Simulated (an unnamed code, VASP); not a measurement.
# One calculation of Zr5Cl, two programs

The input INCAR:

```
PREC = Accurate ; ENCUT = 600
EDIFF = 1E-6 ; ISMEAR = 0
SIGMA = 0.1 ; LREAL = F
LASPH = T ; NELM = 80
ALGO = Normal ; ISIF = 3
LWAVE = F ; LCHARG = F
GGA = PE ; IBRION = 2
NSW = 80 ; EDIFFG = -0.001
```

The input KPOINTS:

```
Automatic mesh
0
Gamma
  12 12 2
```

The input POSCAR:

```
Zr5Cl
1.0
    3.2524000583      0.0000000000      0.0000000000
   -1.6262000292      2.8166610737      0.0000000000
    0.0000000000      0.0000000000     14.3484902635
Zr Cl
5 1
Direct
    0.3333333333      0.6666666667      0.1424205991
    0.0000000000      0.0000000000      0.3205599317
    0.3333333333      0.6666666667      0.8575794009
    0.0000000000      0.0000000000      0.6794400683
    0.3333333333      0.6666666667      0.5000000000
    0.0000000000      0.0000000000      0.0000000000
```

Input for the unnamed code:

```yaml
crystal:
  lattice:
    - [3.2524000583, 0.0, 0.0]
    - [-1.6262000292, 2.8166610737, 0.0]
    - [0.0, 0.0, 14.3484902635]
  atoms:
    - { symbol: Zr, position: [0.3333333333, 0.6666666667, 0.1424205991] }
    - { symbol: Zr, position: [0.0, 0.0, 0.3205599317] }
    - { symbol: Zr, position: [0.3333333333, 0.6666666667, 0.8575794009] }
    - { symbol: Zr, position: [0.0, 0.0, 0.6794400683] }
    - { symbol: Zr, position: [0.3333333333, 0.6666666667, 0.5] }
    - { symbol: Cl, position: [0.0, 0.0, 0.0] }
basis:
  ecutwfc: 420
kpoints:
  mp_grid: { grid: [12, 12, 2] }
hamiltonian:
  xc: pbe
scf:
  occupations: { method: gaussian, width: 0.1 }
output:
  forces: true
  stress: true
  eigenvalues: true
relax:
  adjacent_minimum: "off"
  f_tol: 0.001
  max_steps: 60
  cell: { stress_tol: 0.01 }
```

Alike in both runs: task relaxation of cell and atoms; functional PBE; k mesh 12 × 12 × 2; occupations gaussian, width 0.1 eV; no spin polarisation.

```csv
,VASP,unnamed code
version,VASP 6.6.1,unnamed code
potentials or method,"VASP PAW PBE potentials, release 64 (Zr_sv, Cl)","scalar-relativistic, plane waves, PAW"
plane-wave cutoff (eV),600,420
valence electrons in the cell,67,67
```

|  | VASP | unnamed code | unnamed code less VASP |
| --- | --- | --- | --- |
| gap on the k mesh at the Fermi level, each at its own relaxed structure (eV) | none | none | - |
| relaxed volume (Å³/atom) | 21.93 | 21.91 | -0.019 |
| relaxed length of the cell vector where the two differ most in proportion (Å) | 14.358 | 14.347 | -0.0116 |

A gap of «none» marks a metal or a gap that the smearing closes.

Time and hardware:

|  | unnamed code | VASP |
| --- | --- | --- |
| wall time | 32 s | not given |
| run on | 3 threads | 1 core |
| processor | Intel Xeon at 2.5 GHz (Skylake/Cascade Lake) | Intel Xeon 8259CL |
| launch command | `dft run input.yaml --threads 3 --pin off --max-ram 7680MiB --backend cpu --events-out ev --progress --plain --runs-dir out` | `mpirun -np 1 vasp_std > vasp.out` |

Each run was timed once on a shared host, so it is rough. The unnamed code's time covers its whole relaxation, of 3 steps. The unnamed code was a development build. These times show the scale of the cost.
